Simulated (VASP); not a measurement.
SnSe: single point with PBE+D3(BJ)

System: SnSe, a slab with vacuum.

```
Sn Se
1.0
     5.74637    0.00000    0.00000
     0.00000    5.47274    0.00000
     0.00000    0.00000   30.00000
Sn Se
2 2
Direct
  0.00000 0.00000 0.49251
  0.50000 0.50000 0.50749
  0.00000 0.50000 0.52748
  0.50000 0.00000 0.47252
```

This cell differs from its parent crystal: strain along x +0.050, then relaxed in part.

```
Program             : VASP 6.6.1
Task                : single point
Functional          : PBE
Dispersion          : D3(BJ)
Potentials or basis : VASP PAW PBE potentials, release 64 (Sn_d, Se)
Cutoff              : 400 eV
k mesh              : 8 × 8 × 1
Occupations         : gaussian, width 0.1 eV
Spin                : no spin polarisation
```

```
Band gap on the k mesh     : zero (bands 20 and 21 overlap by 0.02 eV)
Dispersion energy per atom : -0.156 eV
```

Levels at points of the mesh, in eV from the Fermi level:
```tsv
k point	band 16	band 17	band 18	band 19	band 20	band 21	band 22	band 23	band 24	band 25
(0.00, 0.00, 0.00)	-4.68	-3.10	-2.93	-2.72	-1.68	0.66	0.76	2.76	3.31	3.75
(0.50, 0.00, 0.00)	-3.90	-2.21	-2.21	-1.44	-1.44	0.48	0.48	1.87	1.87	2.76
(0.00, 0.50, 0.00)	-4.11	-2.84	-2.84	-1.57	-1.57	1.38	1.38	2.47	2.47	3.37
(0.50, 0.50, 0.00)	-2.87	-2.80	-2.80	0.06	0.06	1.03	1.03	1.48	1.48	1.94
```

Run time: 18 min on 1 thread of Oxide Virtual Turin-like Processor, on a shared host, peak memory 0.81 GiB.

Caveat: the cell differs from its parent crystal (strain along x +0.050, then relaxed in part); spin-orbit coupling is left out, which moves the levels of the heavy elements.
